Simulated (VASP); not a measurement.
Write the native input for VASP 6.6.1 that does the following.

```yaml
Task: relaxation of the atoms
Functional: PBE
Potentials_or_basis: VASP PAW PBE potentials, release 64 (Cu)
Cutoff: 520 eV
k_mesh: 15 × 15 × 1
Occupations: fermi-dirac, width 0.1 eV
Spin: no spin polarisation
Dipole_correction: yes
Further_INCAR_settings: ALGO = Normal; EDIFF = 1e-06; IBRION = 2; EDIFFG = -0.01; NSW = 60
```

The structure of Cu lies in POSCAR:

```
Cu
1.0
    2.5665139635      0.0000000000      0.0000000000
   -1.2832569818      2.2226662916      0.0000000000
    0.0000000000      0.0000000000     24.3822000000
Cu
5
Direct
    0.8333333330      0.1666666670      0.3281082204
    0.1666666670      0.8333333330      0.4140541100
    0.5000000000      0.5000000000      0.5000000000
    0.8333333330      0.1666666670      0.5859458900
    0.1666666670      0.8333333330      0.6718917796
```

One way to write it, as run:

INCAR

```
PREC     = Accurate       # precision mode
ENCUT    = 520            # plane-wave cutoff, eV
EDIFF    = 1E-6           # SCF threshold, eV
ISMEAR   = -1             # smearing method
SIGMA    = 0.1            # smearing width, eV
LREAL    = F              # projectors in reciprocal space
LASPH    = T              # aspherical terms in the spheres
NELM     = 60             # most SCF steps
ALGO     = Normal         # electronic algorithm
ISIF     = 2              # what is computed and relaxed
LWAVE    = F              # write WAVECAR
LCHARG   = F              # write CHGCAR
LDIPOL   = T            
IDIPOL   = 3            
DIPOL    = 0.5 0.5 0.500
GGA      = PE             # functional
IBRION   = 2              # ionic algorithm
NSW      = 60             # ionic steps
EDIFFG   = -0.01          # ionic threshold
```

KPOINTS

```
regular mesh
0
Gamma
  15 15 1
```

Potentials or basis: VASP PAW PBE potentials, release 64 (Cu).

Command:

```console
$ cat potpaw_PBE.64/Cu/POTCAR > POTCAR
$ mpirun -np 1 vasp_std > vasp.out
```

Results of the run:

```yaml
Energy_gained_by_relaxing: 0.1 meV/atom
Ionic_steps: 3
Largest_force_after_relaxing: 0.009 eV/Å
Band_gap_on_the_k_mesh: zero (an odd number of electrons rules out a gap without spin polarisation)
```

It took 9.9 min on 1 thread of Oxide Virtual Turin-like Processor, on a shared host, peak memory 0.27 GiB.
